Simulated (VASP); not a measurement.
Wanted: the native input for a VASP 6.6.1 run.

- Task: relaxation of volume and atoms at fixed shape
- Functional: LDA
- Potentials or basis: VASP PAW LDA potentials, release 64 (Mo_sv, Rh_pv)
- Cutoff: 500 eV
- k mesh: 8 × 8 × 5
- Occupations: fermi-dirac, width 0.05 eV
- Spin: no spin polarisation
- Dipole correction: no
- Further INCAR settings: ALGO = Normal; EDIFF = 1e-07; IBRION = 2; EDIFFG = -0.02; NSW = 80; ISIF = 8

The structure of MoRh lies in POSCAR:

```
MoRh
1.0
    2.7954327600      0.0000000000      0.0000000000
   -1.3977163800      2.4209157800      0.0000000000
    0.0000000000      0.0000000000      4.4373670000
Mo Rh
1 1
Direct
    0.0000000000      0.0000000000      0.5000000000
    0.3333333333      0.6666666667      0.0000000000
```

One way to write it, as run:

INCAR

```
PREC = Accurate
ENCUT = 500
EDIFF = 1E-7
ISMEAR = -1
SIGMA = 0.05
LREAL = F
LASPH = T
NELM = 120
ALGO = Normal
ISIF = 8
LWAVE = F
LCHARG = F
GGA = CA
IBRION = 2
NSW = 80
EDIFFG = -0.02
GGA_COMPAT = F
NELMIN = 4
```

KPOINTS

```
regular mesh
0
Gamma
  8 8 5
```

Potentials or basis: VASP PAW LDA potentials, release 64 (Mo_sv, Rh_pv).

Run with:

```console
$ cat potpaw_LDA.64/Mo_sv/POTCAR potpaw_LDA.64/Rh_pv/POTCAR > POTCAR
$ mpirun -np 1 vasp_std > vasp.out
```

It gave:

* Relaxed volume: 14.10 Å³/atom
* Relaxed cell: a = 2.737 Å, b = 2.737 Å, c = 4.345 Å, α = 90.00°, β = 90.00°, γ = 120.00°
* Space group after relaxing (to 0.1 Å): P-6m2 (No. 187)
* Energy gained by relaxing: 50.1 meV/atom
* Ionic steps: 5
* Pressure after relaxing: 0.1 GPa
* Band gap on the k mesh: zero (an odd number of electrons rules out a gap without spin polarisation)

Wall time 62 s on 1 thread of Intel Xeon 8481C, on a shared host, peak memory 0.14 GiB.
